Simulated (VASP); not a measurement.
# NbCd3 in VASP: a series of runs, part 2 of 2

VASP 6.6.1.

**4. Single point, PBE**

This run uses another cell than the first one, of 19.47 Å³/atom, 1.040 times its volume.

Input file INCAR:

```
PREC     = Accurate       # precision mode
ENCUT    = 520            # plane-wave cutoff, eV
EDIFF    = 1E-6           # SCF threshold, eV
ISMEAR   = -1             # smearing method
SIGMA    = 0.05           # smearing width, eV
LREAL    = False          # projectors in reciprocal space
LASPH    = True           # aspherical terms in the spheres
NELM     = 100            # most SCF steps
ALGO     = Normal         # electronic algorithm
ISIF     = 2              # what is computed and relaxed
LWAVE    = False          # write WAVECAR
LCHARG   = False          # write CHGCAR
GGA      = PE             # functional
NBANDS   = 32             # bands
```

Input file KPOINTS:

```
Automatic mesh
0
Gamma
  6 6 6
```

Input file POSCAR:

```
NbCd3
1.0
    4.2704668871      0.0000000000      0.0000000000
    0.0000000000      4.2704668871      0.0000000000
    0.0000000000      0.0000000000      4.2704668871
Cd Nb
3 1
Direct
    0.5000000000      0.5000000000      0.0000000000
    0.5000000000      0.0000000000      0.5000000000
    0.0000000000      0.5000000000      0.5000000000
    0.0000000000      0.0000000000      0.0000000000
```

Potentials or basis: VASP PAW PBE potentials, release 64 (Cd, Nb_sv).

On the command line:

```
cat potpaw_PBE.64/Cd/POTCAR potpaw_PBE.64/Nb_sv/POTCAR > POTCAR
mpirun -np 1 vasp_std > vasp.out
```

OUTCAR:

```text
PREC = Accurate
   ENCUT = 520
   EDIFF = 1E-6
   ISMEAR = -1
   LREAL = False
   LASPH = True
   NELM = 100
   ISIF = 2
   GGA = PE

 ion  position               nearest neighbor table
   1  0.500  0.500  0.000-   2 3.02   3 3.02   4 3.02   2 3.02   3 3.02   2 3.02   4 3.02   2 3.02
                             3 3.02   4 3.02   3 3.02   4 3.02
   2  0.500  0.000  0.500-   1 3.02   3 3.02   4 3.02   1 3.02   4 3.02   1 3.02   3 3.02   1 3.02
                             3 3.02   4 3.02   4 3.02   3 3.02
   3  0.000  0.500  0.500-   1 3.02   2 3.02   4 3.02   1 3.02   4 3.02   2 3.02   4 3.02   4 3.02
[... 897 lines left out ...]
  --------------------------------------------------------------------------------------
  -------------------------------------------------------------------------------------
  Total        1.4865144      1.4865144      1.4865144      0.0000000      0.0000000     -0.0000000
  in kB       30.5811370     30.5811370     30.5811370      0.0000000      0.0000000     -0.0000000
  external PRESSURE =      30.5811370 kB  Pullay stress =       0.0000000 kB

 VOLUME and BASIS-vectors are now :
 -----------------------------------------------------------------------------
  energy-cutoff  :      520.00
  volume of cell :       77.88
      direct lattice vectors                 reciprocal lattice vectors
     4.270466887  0.000000000  0.000000000     0.234166433  0.000000000  0.000000000
     0.000000000  4.270466887  0.000000000     0.000000000  0.234166433  0.000000000
     0.000000000  0.000000000  4.270466887     0.000000000  0.000000000  0.234166433

 POSITION                                       TOTAL-FORCE (eV/Angst)
 -----------------------------------------------------------------------------------
      2.13523      2.13523      0.00000         0.000000      0.000000      0.000000
      2.13523      0.00000      2.13523         0.000000      0.000000      0.000000
      0.00000      2.13523      2.13523         0.000000      0.000000      0.000000
      0.00000      0.00000      0.00000         0.000000      0.000000      0.000000
 -----------------------------------------------------------------------------------
    total drift:                                0.000000     -0.000000     -0.000000

  FREE ENERGIE OF THE ION-ELECTRON SYSTEM (eV)
  ---------------------------------------------------
  free  energy   TOTEN  =       -11.8461120000 eV

  energy  without entropy=      -11.8250470623  energy(sigma->0) =      -11.83557953
```

OSZICAR:

```text
N       E                     dE             d eps       ncg     rms          rms(c)
DAV:   1     0.467319648856E+03    0.46732E+03   -0.25967E+04  1280   0.157E+03
DAV:   2     0.580643432603E+01   -0.46151E+03   -0.44703E+03  1416   0.483E+02
DAV:   3    -0.117667922692E+02   -0.17573E+02   -0.16942E+02  1784   0.952E+01
DAV:   4    -0.125516662094E+02   -0.78487E+00   -0.78281E+00  1816   0.163E+01
DAV:   5    -0.125617580576E+02   -0.10092E-01   -0.10089E-01  1672   0.158E+00    0.908E+00
DAV:   6    -0.119388976437E+02    0.62286E+00   -0.16497E+00  1672   0.109E+01    0.568E+00
DAV:   7    -0.118642959031E+02    0.74602E-01   -0.22121E-01  1624   0.339E+00    0.376E+00
DAV:   8    -0.118472424295E+02    0.17053E-01   -0.73374E-02  1640   0.202E+00    0.877E-01
DAV:   9    -0.118459846589E+02    0.12578E-02   -0.64211E-03  1704   0.641E-01    0.210E-01
DAV:  10    -0.118461294955E+02   -0.14484E-03   -0.97207E-04  1480   0.220E-01    0.556E-02
DAV:  11    -0.118461131083E+02    0.16387E-04   -0.55193E-05  1704   0.627E-02    0.193E-02
DAV:  12    -0.118461120079E+02    0.11004E-05   -0.12237E-05  1568   0.231E-02    0.860E-03
DAV:  13    -0.118461120000E+02    0.78962E-08   -0.63621E-07   920   0.612E-03
   1 F= -.11846112E+02 E0= -.11835580E+02  d E =-.210649E-01
```

stdout:

```text
POSCAR found type information on POSCAR CdNb
 POSCAR found :  2 types and       4 ions
 scaLAPACK will be used
 LDA part: xc-table for (Slater+PW92), standard interpolation
 POSCAR, INCAR and KPOINTS ok, starting setup
 FFT: planning ... GRIDC
 FFT: planning ... GRID_SOFT
 FFT: planning ... GRID
 WAVECAR not read
 entering main loop
```

It took 21 s on 1 thread of Intel Xeon Platinum 8488C (Sapphire Rapids), shared host; peak memory 0.19 GiB.

What came out:

* Free energy: -11.8461 eV
* Pressure: 3.1 GPa

**5. Single point, PBE**

This run uses another cell than the first one, of 19.84 Å³/atom, 1.060 times its volume.

Input file INCAR:

```
ALGO     = Fast           # electronic algorithm
EDIFF    = 1E-7           # SCF threshold, eV
ENCUT    = 520            # plane-wave cutoff, eV
GGA      = PE             # functional
ISIF     = 2              # what is computed and relaxed
ISMEAR   = -1             # smearing method
LASPH    = True           # aspherical terms in the spheres
LCHARG   = True           # write CHGCAR
LELF     = True           # ELF
LREAL    = False          # projectors in reciprocal space
LVHAR    = True         
LWAVE    = False          # write WAVECAR
NBANDS   = 32             # bands
NELM     = 60             # most SCF steps
PREC     = Accurate       # precision mode
SIGMA    = 0.05           # smearing width, eV
```

Input file KPOINTS:

```
k-points
0
Gamma
  6 6 6
```

Input file POSCAR:

```
NbCd3
1.0
    4.2976680465      0.0000000000      0.0000000000
    0.0000000000      4.2976680465      0.0000000000
    0.0000000000      0.0000000000      4.2976680465
Cd Nb
3 1
Direct
    0.5000000000      0.5000000000      0.0000000000
    0.5000000000      0.0000000000      0.5000000000
    0.0000000000      0.5000000000      0.5000000000
    0.0000000000      0.0000000000      0.0000000000
```

On the command line:

```
cat potpaw_PBE.64/Cd/POTCAR potpaw_PBE.64/Nb_sv/POTCAR > POTCAR
mpirun -np 1 vasp_std > vasp.out
```

Run time: 37 s. Hardware: 1 thread of Intel Xeon Platinum 8488C (Sapphire Rapids), shared host; peak memory 0.2 GiB.

Results (log left out):

```
Free energy : -11.8655 eV
Pressure    : 1.1 GPa
```

Levels at points of the mesh, in eV from the Fermi level:
| k point | band 22 | band 23 | band 24 | band 25 | band 26 | band 27 |
| --- | --- | --- | --- | --- | --- | --- |
| (0.00, 0.00, 0.00) | -0.96 | 0.24 | 0.24 | 0.24 | 1.14 | 1.14 |
| (0.50, 0.00, 0.00) | -0.84 | -0.84 | -0.77 | 0.98 | 1.07 | 2.99 |
| (0.50, 0.50, 0.00) | -3.16 | -3.02 | -0.31 | -0.31 | 1.08 | 1.67 |
| (0.50, 0.50, 0.50) | -2.42 | -2.17 | -1.14 | -1.14 | -1.14 | 1.42 |

**6. Single point, PBE (atoms moved at random)**

Input file INCAR:

```
SYSTEM = NbCd3
PREC = Accurate ; ENCUT = 520
EDIFF = 1E-7 ; ISMEAR = -1
SIGMA = 0.05 ; LREAL = .False.
LASPH = .True. ; NELM = 100
ALGO = Fast ; ISIF = 2
LWAVE = .False. ; LCHARG = .False.
GGA = PE ; NBANDS = 32
```

Input file KPOINTS:

```
Automatic mesh
0
Gamma
  6 6 6
  0 0 0
```

Input file POSCAR:

```
NbCd3
1.0
    4.2150000000      0.0000000000      0.0000000000
    0.0000000000      4.2150000000      0.0000000000
    0.0000000000      0.0000000000      4.2150000000
Cd Nb
3 1
Direct
    0.5091940000      0.4963850000     -0.0189030000
    0.4918350000      0.0029060000      0.4987420000
    0.0017500000      0.4976670000      0.5085070000
    0.0089570000     -0.0075630000     -0.0073160000
```

Potentials or basis: VASP PAW PBE potentials, release 64 (Cd, Nb_sv).

On the command line:

```
cat potpaw_PBE.64/Cd/POTCAR potpaw_PBE.64/Nb_sv/POTCAR > POTCAR
mpirun -np 1 vasp_std > vasp.out
```

OUTCAR:

```text
SYSTEM = NbCd3
   PREC = Accurate
   ENCUT = 520
   EDIFF = 1E-7
   ISMEAR = -1
   LREAL = .False.
   LASPH = .True.
   NELM = 100
   ISIF = 2
   GGA = PE

 ion  position               nearest neighbor table
   1  0.509  0.496  0.981-   3 2.88   2 2.91   3 2.92   2 2.95   4 2.97   4 2.97   4 2.99   4 2.99
                             2 3.02   3 3.04   2 3.05   3 3.08
   2  0.492  0.003  0.499-   1 2.91   4 2.91   3 2.94   4 2.95   1 2.95   3 2.97   3 3.00   4 3.01
                             1 3.02   3 3.03   4 3.05   1 3.05
   3  0.002  0.498  0.509-   1 2.88   4 2.92   1 2.92   2 2.94   4 2.95   2 2.97   2 3.00   4 3.01
                             2 3.03   1 3.04   4 3.04   1 3.08
   4  0.009  0.992  0.993-   2 2.91   3 2.92   2 2.95   3 2.95   1 2.97   1 2.97   1 2.99   1 2.99
                             3 3.01   2 3.01   3 3.04   2 3.05

  LATTYP: Found a simple cubic cell.
 ALAT       =     4.2150000000

  Lattice vectors:

 A1 = (   4.2150000000,   0.0000000000,   0.0000000000)
 A2 = (   0.0000000000,   4.2150000000,   0.0000000000)
 A3 = (   0.0000000000,   0.0000000000,   4.2150000000)

Analysis of symmetry for initial positions (statically):
=====================================================================
[... 172 lines left out ...]
  free energy    TOTEN  =       -11.68954088 eV

  energy without entropy =      -11.66963265  energy(sigma->0) =      -11.67958676

 E-fermi :   5.2925     XC(G=0): -11.9516

 val. band max:        5.2774405696   @ k =  -0.1667  -0.1667   0.1667
 cond. band min:       5.2997631838   @ k =  -0.3333   0.0000   0.3333
 fundamental gap:      0.0223226141
 Fermi energy:         5.2925007029

 k-point     1 :       0.0000    0.0000    0.0000
  band No.  band energies     occupation
      1     -49.6059      2.00000
      2     -25.6762      2.00000
      3     -25.6753      2.00000
      4     -25.6746      2.00000
      5      -4.4809      2.00000
      6      -4.2507      2.00000
[... 829 lines left out ...]
     31      12.2890      0.00000
     32      12.3653      0.00000

 [... further k-points ...]
[... 5 lines left out ...]
  --------------------------------------------------------------------------------------
  -------------------------------------------------------------------------------------
  Total        3.8325761      3.7746401      3.8255357      0.0044328      0.0721260     -0.0876745
  in kB       81.9990150     80.7594580     81.8483835      0.0948408      1.5431554     -1.8758209
  external PRESSURE =      81.5356188 kB  Pullay stress =       0.0000000 kB

 VOLUME and BASIS-vectors are now :
 -----------------------------------------------------------------------------
  energy-cutoff  :      520.00
  volume of cell :       74.88
      direct lattice vectors                 reciprocal lattice vectors
     4.215000000  0.000000000  0.000000000     0.237247924  0.000000000  0.000000000
     0.000000000  4.215000000  0.000000000     0.000000000  0.237247924  0.000000000
     0.000000000  0.000000000  4.215000000     0.000000000  0.000000000  0.237247924

 POSITION                                       TOTAL-FORCE (eV/Angst)
 -----------------------------------------------------------------------------------
      2.14625      2.09226      4.13532        -0.031290      0.002937      0.582037
      2.07308      0.01225      2.10220         0.380172     -0.161965     -0.379271
      0.00738      2.09767      2.14336        -0.016605     -0.030043     -0.609666
      0.03775      4.18312      4.18416        -0.332278      0.189072      0.406900
 -----------------------------------------------------------------------------------
    total drift:                                0.000177      0.000265      0.000556

  FREE ENERGIE OF THE ION-ELECTRON SYSTEM (eV)
  ---------------------------------------------------
  free  energy   TOTEN  =       -11.6895408759 eV

  energy  without entropy=      -11.6696326518  energy(sigma->0) =      -11.67958676
```

It took 3 min on 1 thread of Intel Xeon Platinum 8488C (Sapphire Rapids), shared host; peak memory 0.33 GiB.

What came out:

| Property | Result |
| --- | --- |
| Free energy | -11.6895 eV |
| Pressure | 8.2 GPa |
| Largest force | 0.611 eV/Å |

Forces on the atoms (eV/Å):
```
Cd  -0.031  0.003  0.582
Cd   0.380 -0.162 -0.379
Cd  -0.017 -0.030 -0.610
Nb  -0.332  0.189  0.407
```

Caveat: the cell differs from its parent crystal (atoms moved at random).

**7. Overview**

```csv
cell,gap on the mesh (eV),pressure (GPa)
"a = 4.215 Å, 4 atoms",none,8.2
"a = 4.243 Å, 4 atoms",none,5.3
"a = 4.270 Å, 4 atoms",none,3.1
"a = 4.298 Å, 4 atoms",none,1.1
```

Alike in all rows: task single point; level PBE; potentials or basis VASP PAW PBE potentials, release 64 (Cd, Nb_sv); no spin polarisation; k mesh 6 × 6 × 6; cutoff (eV) 520; smearing fermi-dirac 0.05 eV.

Total energies depend on the potentials used, so only differences within one code and one set of settings carry meaning.
